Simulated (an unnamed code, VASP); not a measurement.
Two plane-wave programs on Al2InN3

File POSCAR:

```
Al2InN3
1.0
    3.2266880272      0.0000000000      0.0000000000
   -1.6133440136      2.7943938016      0.0000000000
    0.0000000000      0.0000000000      8.0238727584
Al In N
2 1 3
Direct
    0.0000000000      0.0000000000     -0.0100934917
    0.6666666667      0.3333333333      0.6798428382
    0.3333333333      0.6666666667      0.3364989800
    0.6666666667      0.3333333333      0.9149471465
    0.3333333333      0.6666666667      0.6078091099
    0.0000000000      0.0000000000      0.2209954171
```

INCAR.step1

```
SYSTEM = Al2InN3
  PREC = Accurate
  ENCUT = 520
  ISMEAR = 0
  SIGMA = 0.01
  LREAL = .False.
  LASPH = .True.
  NELM = 80
  NBANDS = 26
  GGA = PE
  ALGO = Normal
  EDIFF = 1E-4
  LWAVE = .True.
  LCHARG = .False.
```

File INCAR.step2:

```
SYSTEM = Al2InN3
  PREC = Accurate
  ENCUT = 520
  EDIFF = 1E-6
  ISMEAR = 0
  SIGMA = 0.01
  LREAL = .False.
  LASPH = .True.
  NELM = 80
  ALGO = Normal
  ISIF = 2
  LWAVE = .False.
  LCHARG = .False.
  METAGGA = R2SCAN
  LMIXTAU = .True.
  NBANDS = 26
  ISTART = 1
```

Contents of KPOINTS:

```
Automatic mesh
0
Gamma
  12 12 4
  0 0 0
```

Input for the unnamed code:

```yaml
crystal:
  lattice:
    - [3.2266880272, 0.0, 0.0]
    - [-1.6133440136, 2.7943938016, 0.0]
    - [0.0, 0.0, 8.0238727584]
  atoms:
    - { symbol: Al, position: [0.0, 0.0, -0.0100934917] }
    - { symbol: Al, position: [0.6666666667, 0.3333333333, 0.6798428382] }
    - { symbol: In, position: [0.3333333333, 0.6666666667, 0.33649898] }
    - { symbol: "N", position: [0.6666666667, 0.3333333333, 0.9149471465] }
    - { symbol: "N", position: [0.3333333333, 0.6666666667, 0.6078091099] }
    - { symbol: "N", position: [0.0, 0.0, 0.2209954171] }
kpoints:
  mp_grid: { grid: [12, 12, 4] }
  band_path:
    path:
      - [0.0, 0.0, 0.0]
      - [0.5, 0.0, 0.0]
      - [0.3333333333, 0.3333333333, 0.0]
      - [0.0, 0.0, 0.5]
      - [0.5, 0.0, 0.5]
      - [0.3333333333, 0.3333333333, 0.5]
    npoints: 1
hamiltonian:
  xc: r2scan
scf:
  occupations: { method: fixed }
  n_extra_bands: 5
output:
  forces: true
  stress: true
  eigenvalues: true
```

Alike in both runs: task single point; functional r2SCAN; k mesh 12 × 12 × 4; no spin polarisation.

|  | VASP | unnamed code |
| --- | --- | --- |
| version | VASP 6.6.1 | unnamed code |
| potentials or method | VASP PAW PBE potentials, release 64 (Al, In_d, N) | plane waves, PAW |
| plane-wave cutoff (eV) | 520 | 500 |
| occupations | gaussian, width 0.01 eV | fixed |
| valence electrons in the cell | 34 | 34 |

```csv
,VASP,unnamed code,unnamed code less VASP
gap on the k mesh at the Fermi level (eV),1.60,1.59,-0.002
pressure (GPa),0.0,0.0,-0.02
rms of the force components (eV/Å),0.013,0.001,-0.0120
```

VASP's potentials were made for PBE, not for r2SCAN. Atom by atom the forces differ by 0.013 eV/Å (rms over components).

Time and hardware:

- unnamed code: 13 s of wall time on 2 threads of an Arm Neoverse V2, started by `dft run input.yaml --threads 2 --pin off --max-ram 3686MiB --backend cpu --events-out ev --progress --plain --runs-dir out`.

Each time is that of a single run on a host shared with other jobs, which can slow it. A run may also have computed things that aren't shown. The unnamed code was a development build.
